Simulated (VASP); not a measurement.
# NbTe8Mo3 (P-6m2) in VASP: single point with PBE

Aim: the single point of NbTe8Mo3 with PBE.

Everything below comes from runs of VASP 6.6.1. Logs are shortened: lines on timing, memory, paths and dates and some standing lists are left out, and cuts for length are marked.

## (1) The cell of the first run

Symmetry: P-6m2, No. 187, hexagonal system. The conventional cell has a = 3.590 Å, b = 3.590 Å, c = 29.991 Å, α = 90.00°, β = 90.00°, γ = 120.00°. Nb (site symmetry -6m2) has 6 Te at 2.80 Å and 6 Nb at 3.59 Å within 3.7 Å. Within 3.8 Å of Te (site symmetry 3m) lie 3 Nb at 2.80 Å and 7 Te at 3.59 to 3.76 Å. Te (site symmetry 3m) has 3 Mo at 2.74 Å and 7 Te at 3.59 Å within 3.6 Å. Within 3.6 Å of Te (site symmetry 3m) lie 3 Mo at 2.74 Å and 7 Te at 3.59 Å. Within 3.6 Å of Te (site symmetry 3m) lie 3 Mo at 2.74 Å and 7 Te at 3.59 Å. Within 3.6 Å of Mo (site symmetry 3m) lie 6 Te at 2.74 Å and 6 Mo at 3.59 Å. Mo (site symmetry -6m2) has 6 Te at 2.74 Å and 6 Mo at 3.59 Å within 3.6 Å.

## (2) Single point, PBE, collinear spin

Input file INCAR:

```
PREC = Accurate ; ENCUT = 520
EDIFF = 1E-6 ; ISMEAR = 0
SIGMA = 0.1 ; LREAL = False
LASPH = True ; NELM = 150
ALGO = Normal ; ISIF = 2
LWAVE = False ; LCHARG = False
ISPIN = 2 ; MAGMOM = 1 0 0 0 0 0 0 0 0 1 1 1
LORBIT = 11 ; LMAXMIX = 4
GGA = PE ; NBANDS = 68
```

Input file KPOINTS:

```
regular mesh
0
Gamma
  6 6 1
```

Input file POSCAR:

```
NbTe8Mo3
1.0
    3.5900395197      0.0000000000      0.0000000000
   -1.7950197598      3.1090654246      0.0000000000
    0.0000000000      0.0000000000     29.9914248121
Nb Te Mo
1 8 3
Direct
    0.6666666667      0.3333333333      0.0000000000
    0.3333333333      0.6666666667      0.9372804056
    0.3333333333      0.6666666667      0.4401128509
    0.6666666667      0.3333333333      0.6912070814
    0.6666666667      0.3333333333      0.1890221338
    0.3333333333      0.6666666667      0.0627195944
    0.3333333333      0.6666666667      0.5598871491
    0.6666666667      0.3333333333      0.8109778662
    0.6666666667      0.3333333333      0.3087929186
    0.3333333333      0.6666666667      0.7511063930
    0.3333333333      0.6666666667      0.2488936070
    0.6666666667      0.3333333333      0.5000000000
```

Potentials or basis: VASP PAW PBE potentials, release 64 (Nb_sv, Te, Mo_sv).

The run is started by

```console
cat potpaw_PBE.64/Nb_sv/POTCAR potpaw_PBE.64/Te/POTCAR potpaw_PBE.64/Mo_sv/POTCAR > POTCAR
mpirun -np 1 vasp_std > vasp.out
```

OUTCAR:

```text
PREC = Accurate
   ENCUT = 520
   EDIFF = 1E-6
   ISMEAR = 0
   LREAL = False
   LASPH = True
   NELM = 150
   ISIF = 2
   ISPIN = 2
   LORBIT = 11
   GGA = PE

 ion  position               nearest neighbor table
   1  0.667  0.333  0.000-   2 2.80   6 2.80   2 2.80   6 2.80   2 2.80   6 2.80
   2  0.333  0.667  0.937-   1 2.80   1 2.80   1 2.80
   3  0.333  0.667  0.440-  12 2.74  12 2.74  12 2.74   7 3.59
   4  0.667  0.333  0.691-  10 2.74  10 2.74  10 2.74   8 3.59
   5  0.667  0.333  0.189-  11 2.74  11 2.74  11 2.74   9 3.59
   6  0.333  0.667  0.063-   1 2.80   1 2.80   1 2.80
   7  0.333  0.667  0.560-  12 2.74  12 2.74  12 2.74   3 3.59
   8  0.667  0.333  0.811-  10 2.74  10 2.74  10 2.74   4 3.59
   9  0.667  0.333  0.309-  11 2.74  11 2.74  11 2.74   5 3.59
  10  0.333  0.667  0.751-   8 2.74   8 2.74   8 2.74   4 2.74   4 2.74   4 2.74
  11  0.333  0.667  0.249-   5 2.74   5 2.74   5 2.74   9 2.74   9 2.74   9 2.74
  12  0.667  0.333  0.500-   3 2.74   7 2.74   3 2.74   7 2.74   3 2.74   7 2.74

  LATTYP: Found a hexagonal cell.
 ALAT       =     3.5900395197
 C/A-ratio  =     8.3540653654

  Lattice vectors:

 A1 = (   3.5900395197,   0.0000000000,   0.0000000000)
 A2 = (  -1.7950197598,   3.1090654246,   0.0000000000)
 A3 = (   0.0000000000,   0.0000000000,  29.9914248121)

Analysis of symmetry for initial positions (statically):
=====================================================================
 Subroutine PRICEL returns:
 Original cell was already a primitive cell.

 Routine SETGRP: Setting up the symmetry group for a
 hexagonal supercell.

 Subroutine GETGRP returns: Found 12 space group operations
 (whereof 12 operations were pure point group operations)
 out of a pool of 24 trial point group operations.

The static configuration has the point symmetry D_3h.

Analysis of symmetry for dynamics (positions and initial velocities):
=====================================================================
 Subroutine PRICEL returns:
 Original cell was already a primitive cell.

 Routine SETGRP: Setting up the symmetry group for a
 hexagonal supercell.

 Subroutine GETGRP returns: Found 12 space group operations
 (whereof 12 operations were pure point group operations)
 out of a pool of 24 trial point group operations.

The dynamic configuration has the point symmetry D_3h.

Analysis of structural, dynamic, and magnetic symmetry:
=====================================================================
 Subroutine PRICEL returns:
 Original cell was already a primitive cell.

 Routine SETGRP: Setting up the symmetry group for a
 hexagonal supercell.

 Subroutine GETGRP returns: Found 12 space group operations
 (whereof 12 operations were pure point group operations)
 out of a pool of 24 trial point group operations.

The overall configuration has the point symmetry D_3h.

 Subroutine INISYM returns: Found 12 space group operations
 (whereof 12 operations are pure point group operations),
 and found     1 'primitive' translations

----------------------------------------------------------------------------------------

                                     Primitive cell

  volume of cell :     334.7543

  direct lattice vectors                    reciprocal lattice vectors
     3.590039520  0.000000000  0.000000000     0.278548466  0.160820032  0.000000000
    -1.795019760  3.109065425  0.000000000     0.000000000  0.321640063  0.000000000
     0.000000000  0.000000000 29.991424812     0.000000000  0.000000000  0.033342864

  length of vectors
     3.590039520  3.590039520 29.991424812     0.321640063  0.321640063  0.033342864

  position of ions in fractional coordinates (direct lattice)
     0.666666667  0.333333333  0.000000000
     0.333333333  0.666666667  0.937280406
     0.333333333  0.666666667  0.440112851
[... 70 lines left out ...]
   ISTART =      0    job   : 0-new  1-cont  2-samecut
   ICHARG =      2    charge: 1-file 2-atom 10-const
   ISPIN  =      2    spin polarized calculation?
   LNONCOLLINEAR =      F non collinear calculations
   LSORBIT =      F    spin-orbit coupling
   LASPH  =      T    aspherical Exc in radial PAW
   ENCUT  =  520.0 eV  38.22 Ry    6.18 a.u.   6.68  6.68 55.76*2*pi/ulx,y,z
   NELM   =    150;   NELMIN=  2; NELMDL= -5     # of ELM steps
   EDIFF  = 0.1E-05   stopping-criterion for ELM
   LREAL  =      F    real-space projection
   EDIFFG = 0.1E-04   stopping-criterion for IOM
   NSW    =      0    number of steps for IOM
   IBRION =     -1    ionic relax: 0-MD 1-quasi-New 2-CG
   NFREE  =      0    steps in history (QN), initial steepest desc. (CG)
   ISIF   =      2    stress and relaxation
   ISYM   =      2    0-nonsym 1-usesym 2-fastsym
   POTIM  = 0.5000    time-step for ionic-motion
   TEBEG  =    0.0;   TEEND  =   0.0 temperature during run
   PSTRESS=    0.0 pullay stress
   NELECT =     103.0000    total number of electrons
   NUPDOWN=      -1.0000    fix difference up-down
   EMIN   =  10.00;   EMAX   =-10.00  energy-range for DOS
   EFERMI =   0.00;   METHOD = LEGACY
   ISMEAR =     0;   SIGMA  =   0.10  broadening in eV -4-tet -1-fermi 0-gaus
   EFERMI_NEDOS =   21; number of points for ismear=-14 and -15
   IALGO  =     38    algorithm
   IMIX   =      4    mixing-type and parameters
     AMIX     =   0.40;   BMIX     =  1.00
     AMIX_MAG =   1.60;   BMIX_MAG =  1.00
  volume/ion in A,a.u.               =      27.90       188.25
  Fermi-wavevector in a.u.,A,eV,Ry     =   1.105211  2.088546 16.619397  1.221491
  Thomas-Fermi vector in A             =   2.241695
   LORBIT       =     11    0 simple, 1 ext, 2 COOP (PROOUT), +10 PAW based schemes
   GGA     = PE    functional components
   LHFCALC =     F    Hartree Fock is set to
   AEXX    =    0.0000 exact exchange contribution
   IVDW    =     0    specifies the selected vdW correction
   LEPSILON=     F    determine dielectric tensor
   LRPA    =     F    only Hartree local field effects (RPA)
 spin polarized calculation
 Gauss-broadening in eV      SIGMA  =   0.10
  energy-cutoff  :      520.00
  volume of cell :      334.75
 maximum number of plane-waves:      9051
 NGX is ok and might be reduce to    28

 number of electron     102.9999999 magnetization       0.4460142

 Free energy of the ion-electron system (eV)
  ---------------------------------------------------
  ext. energy  EPLUGINS =         0.00000000
  ---------------------------------------------------
  free energy    TOTEN  =       -71.86937968 eV

  energy without entropy =      -71.85310150  energy(sigma->0) =      -71.86124059

 E-fermi :   6.8165     XC(G=0):  -9.7990

 val. band max:        6.7091679245   @ k =   0.1667   0.0000   0.0000
 cond. band min:       6.8232283755   @ k =   0.3333   0.1667   0.0000
 fundamental gap:      0.1140604509
 Fermi energy:         6.8164646725

 spin component 1

 k-point     1 :       0.0000    0.0000    0.0000
  band No.  band energies     occupation
      1     -54.0634      1.00000
      2     -54.0498      1.00000
      3     -54.0498      1.00000
      4     -48.1549      1.00000
      5     -28.1922      1.00000
      6     -28.1794      1.00000
[... 451 lines left out ...]
     62       9.0729      0.00000
     63       9.1789      0.00000
 Fermi energy:         6.8164646725

 spin component 2

 k-point     1 :       0.0000    0.0000    0.0000
  band No.  band energies     occupation
      1     -54.0633      1.00000
      2     -54.0495      1.00000
      3     -54.0495      1.00000
      4     -47.9696      1.00000
      5     -28.1921      1.00000
      6     -28.1793      1.00000
[... 451 lines left out ...]
     62       9.0740      0.00000
     63       9.2515      0.00000
 [bands above 63 left out]

------------------------ aborting loop because EDIFF is reached ----------------------------------------

  FORCE on cell =-STRESS in cart. coord.  units (eV):
  Direction    XX          YY          ZZ          XY          YZ          ZX
  --------------------------------------------------------------------------------------
  -------------------------------------------------------------------------------------
  Total       -0.0725294     -0.0725294      0.1975177     -0.0000000     -0.0000000      0.0000000
  in kB       -0.3471353     -0.3471353      0.9453451     -0.0000000     -0.0000000      0.0000000
  external PRESSURE =       0.0836915 kB  Pullay stress =       0.0000000 kB

 VOLUME and BASIS-vectors are now :
 -----------------------------------------------------------------------------
  energy-cutoff  :      520.00
  volume of cell :      334.75
      direct lattice vectors                 reciprocal lattice vectors
     3.590039520  0.000000000  0.000000000     0.278548466  0.160820032  0.000000000
    -1.795019760  3.109065425  0.000000000     0.000000000  0.321640063  0.000000000
     0.000000000  0.000000000 29.991424812     0.000000000  0.000000000  0.033342864

 POSITION                                       TOTAL-FORCE (eV/Angst)
 -----------------------------------------------------------------------------------
      1.79502      1.03636      0.00000        -0.000000      0.000000     -0.000000
     -0.00000      2.07271     28.11037         0.000000      0.000000     -0.008014
     -0.00000      2.07271     13.19961         0.000000      0.000000     -0.014592
      1.79502      1.03636     20.73029         0.000000     -0.000000     -0.011371
      1.79502      1.03636      5.66904         0.000000      0.000000     -0.015357
     -0.00000      2.07271      1.88105         0.000000      0.000000      0.008014
     -0.00000      2.07271     16.79181         0.000000     -0.000000      0.014592
      1.79502      1.03636     24.32238         0.000000     -0.000000      0.015357
      1.79502      1.03636      9.26114         0.000000      0.000000      0.011371
     -0.00000      2.07271     22.52675         0.000000      0.000000     -0.000406
     -0.00000      2.07271      7.46467         0.000000      0.000000      0.000406
      1.79502      1.03636     14.99571        -0.000000      0.000000     -0.000000
 -----------------------------------------------------------------------------------
    total drift:                               -0.000000      0.000000     -0.000000

  FREE ENERGIE OF THE ION-ELECTRON SYSTEM (eV)
  ---------------------------------------------------
  free  energy   TOTEN  =       -71.8693796833 eV

  energy  without entropy=      -71.8531015048  energy(sigma->0) =      -71.86124059

 total charge

# of ion       s       p       d       tot
------------------------------------------
    1        2.144   6.002   2.449  10.595
    2        1.382   1.998   0.052   3.431
    3        1.384   1.967   0.057   3.408
    4        1.384   1.967   0.057   3.408
    5        1.385   1.963   0.058   3.406
    6        1.382   1.998   0.052   3.431
    7        1.384   1.967   0.057   3.408
    8        1.385   1.963   0.058   3.406
    9        1.384   1.967   0.057   3.408
   10        2.249   6.137   3.945  12.331
   11        2.249   6.137   3.945  12.331
   12        2.249   6.137   3.945  12.331
--------------------------------------------------
tot         19.964  40.200  14.731  74.895

 magnetization (x)

# of ion       s       p       d       tot
------------------------------------------
    1        0.004   0.003   0.272   0.279
    2        0.001   0.005   0.002   0.007
    3        0.000   0.000   0.000   0.000
    4        0.000   0.000   0.000   0.000
    5        0.000   0.002   0.000   0.002
    6        0.001   0.005   0.002   0.007
    7        0.000   0.000   0.000   0.000
    8        0.000   0.002   0.000   0.002
    9        0.000   0.000   0.000   0.000
   10        0.000   0.000   0.000   0.001
   11        0.000   0.000   0.000   0.001
   12        0.000   0.000   0.000   0.000
--------------------------------------------------
tot          0.006   0.017   0.277   0.300
```

Run time: 14 min. Hardware: 1 thread of Intel Xeon 6975P-C (Granite Rapids), shared host; peak memory 0.69 GiB.

Results:

- Free energy: -71.8694 eV
- Pressure: 0.0 GPa
- Largest force: 0.015 eV/Å
- Net moment: 0.45 μB per cell
- Site moments: Nb +0.28; Te +0.01, +0.00 (each value once); Mo +0.00 μB
- Valence electrons inside the program's atomic spheres: Nb 10.60; Te 3.43, 3.41 (each value once); Mo 12.33

Forces in eV/Å, atoms in the order of the input:
```
Nb   0.000  0.000  0.000
Te   0.000  0.000 -0.008
Te   0.000  0.000 -0.015
Te   0.000  0.000 -0.011
Te   0.000  0.000 -0.015
Te   0.000  0.000  0.008
Te   0.000  0.000  0.015
Te   0.000  0.000  0.015
Te   0.000  0.000  0.011
Mo   0.000  0.000  0.000
Mo   0.000  0.000  0.000
Mo   0.000  0.000  0.000
```

Caveat: spin-orbit coupling is left out, which moves the levels of the heavy elements; this functional lacks dispersion, which binds layers or chains, so the pressure and a relaxed spacing across them are unreliable.
